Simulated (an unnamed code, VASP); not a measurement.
Lu3Pt2: VASP beside the unnamed code

```
CELL_PARAMETERS angstrom
4.74029 2.73681 1.73480
-4.74029 2.73681 1.73480
0.00000 -5.47362 1.73480
ATOMIC_POSITIONS crystal
Lu 0.00000 0.50000 0.00000
Lu 0.00000 0.00000 0.50000
Lu 0.50000 0.00000 0.00000
Pt 0.74471 0.74471 0.74471
Pt 0.25529 0.25529 0.25529
```

Change from the starting cell: species swapped into the Br2Cl3 type (R-3m, No. 166).

Alike in both runs: functional PBE; k mesh 3 × 3 × 3; occupations gaussian, width 0.1 eV; no spin polarisation.

The unnamed code relaxed the structure, and its values are those at the end. VASP's run is a single point on that final structure, the one shown.

```csv
,VASP,unnamed code
version,VASP 6.6.1,unnamed code
potentials or method,"VASP PAW PBE potentials, release 64 (Lu, Pt)","scalar-relativistic, plane waves, PAW"
plane-wave cutoff (eV),520,420
valence electrons in the cell,95,111
```

The unnamed code gave:

| Quantity | Value |
| --- | --- |
| gap on the k mesh at the Fermi level (eV) | none |
| pressure (GPa) | 0.0 |
| rms of the force components (eV/Å) | 0.006 |

Which values does VASP return?

gap on the k mesh at the Fermi level (eV): none; pressure (GPa): 0.1; rms of the force components (eV/Å): 0.001.

A gap of «none» marks a metal or a gap that the smearing closes. With one functional, cell and mesh, what is left measures potentials, basis and numerics. VASP's potentials hold 95 valence electrons a cell and the unnamed code's 111, so a difference there can come from the potentials and not from the codes.

The k mesh is coarse, so the values compare programs but aren't converged. Spin-orbit coupling is off throughout.

Cost of the runs:

- unnamed code: 57 s of wall time on 1 thread of an Intel Xeon 6975P-C (Granite Rapids), started by `dft run input.yaml --threads 1 --pin off --max-ram 2560MiB --backend cpu --events-out ev --progress --plain --runs-dir out`.

Each time is that of a single run on a shared host, so it is rough. The unnamed code's time covers its whole relaxation, of 19 steps. The unnamed code was a development build. These times show the scale of the cost.
